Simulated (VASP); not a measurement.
Set up this calculation in VASP 6.6.1, as the native input.

| Quantity | Value |
| --- | --- |
| Task | electric field gradients |
| Functional | PBE |
| Potentials or basis | VASP PAW PBE potentials, release 64 (Zr_sv, N) |
| Cutoff | 520 eV |
| k mesh | 18 × 18 × 18 |
| Occupations | fermi-dirac, width 0.05 eV |
| Spin | non-collinear spin, zero start, spin-orbit coupling |
| Starting moments | [[0.0, 0.0, 0.0], [0.0, 0.0, 0.0]] μB |
| Dipole correction | no |
| Further INCAR settings | ALGO = Normal; EDIFF = 1e-08; NBANDS = 29 |

The structure of ZrN lies in POSCAR:

```
ZrN
1.0
    0.0000000000      2.2842350000      2.2842350000
    2.2842350000      0.0000000000      2.2842350000
    2.2842350000      2.2842350000      0.0000000000
Zr N
1 1
Direct
    0.0000000000      0.0000000000      0.0000000000
    0.5000000000      0.5000000000      0.5000000000
```

One way to write it, as run:

INCAR

```
PREC = Accurate ; ENCUT = 520
EDIFF = 1E-8 ; ISMEAR = -1
SIGMA = 0.05 ; LREAL = False
LASPH = True ; NELM = 200
ALGO = Normal ; ISIF = 2
LWAVE = False ; LCHARG = False
LNONCOLLINEAR = True ; MAGMOM = 0 0 0 0 0 0
LORBIT = 11 ; LSORBIT = True
GGA_COMPAT = False ; LORBMOM = True
LMAXMIX = 4 ; GGA = PE
LEFG = True ; NBANDS = 29
```

KPOINTS

```
regular mesh
0
Gamma
  18 18 18
```

Potentials or basis: VASP PAW PBE potentials, release 64 (Zr_sv, N).

Command:

```console
$ cat potpaw_PBE.64/Zr_sv/POTCAR potpaw_PBE.64/N/POTCAR > POTCAR
$ mpirun -np 1 vasp_ncl > vasp.out
```

Results of the run:

| Item | Value |
| --- | --- |
| Pressure | 4.7 GPa |
| Net moment | 0.00 μB per cell |
| Largest electric field gradient by atom | under 0.05 V/Å² on every atom |
| Valence electrons inside the program's atomic spheres | Zr 9.88; N 3.73 |

Caveat: the cell stands under pressure.

Run time: 7.5 min on 1 thread of Intel Xeon 8259CL (shared host), peak memory 0.35 GiB.
